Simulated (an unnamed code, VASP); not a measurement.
## Two plane-wave programs on Rb4P

```
Rb P
1.0
     5.86530   -0.00074   -0.01700
    -0.00079    5.88139   -0.02699
    -0.05141   -0.08057   17.52462
Rb P
8 2
Direct
  0.48853 0.00593 0.10824
  0.51512 0.00096 0.60779
  0.01320 0.49392 0.39201
  0.98336 0.49985 0.89236
  0.51233 0.99294 0.39122
  0.48395 0.99952 0.89158
  0.98868 0.50595 0.10863
  0.01483 0.50088 0.60818
  0.98632 0.00278 0.00021
  0.01368 0.99729 0.49978
```

Change from the starting cell: cell x2, atoms moved at random (sigma 0.1 Å) and cell strained at random (1.5 %), then relaxed without symmetry.

Alike in both runs: functional PBE; k mesh 4 × 4 × 2; occupations gaussian, width 0.2 eV; no spin polarisation.

The unnamed code relaxed the structure, and its values are those at the end. VASP's run is a single point on that final structure, the one shown.

```csv
,VASP,unnamed code
version,VASP 6.6.1,unnamed code
potentials or method,"VASP PAW PBE potentials, release 64 (Rb_sv, P)","scalar-relativistic, plane waves, PAW"
plane-wave cutoff (eV),520,420
valence electrons in the cell,82,82
```

|  | VASP | unnamed code | unnamed code less VASP |
| --- | --- | --- | --- |
| gap on the k mesh at the Fermi level (eV) | none | none | - |
| pressure (GPa) | 0.0 | 0.0 | -0.01 |

A gap of «none» marks a metal or a gap that the smearing closes. With one functional, cell and mesh, what is left measures potentials, basis and numerics.

How long it took:

|  | unnamed code | VASP |
| --- | --- | --- |
| wall time | 252 s | not given |
| run on | 1 thread | 1 core |
| processor | Intel Xeon Platinum 8488C (Sapphire Rapids) | Intel Xeon Platinum 8259CL (Skylake/Cascade Lake) |
| launch command | `dft run input.yaml --threads 1 --pin off --max-ram 2048MiB --backend cpu --events-out ev --progress --plain --runs-dir out` | `mpirun -np 1 vasp_std > vasp.out` |

Each run was timed once on a shared host, so it is rough. The unnamed code's time covers its whole relaxation, of 5 steps. The unnamed code was a development build. These times show the scale of the cost.
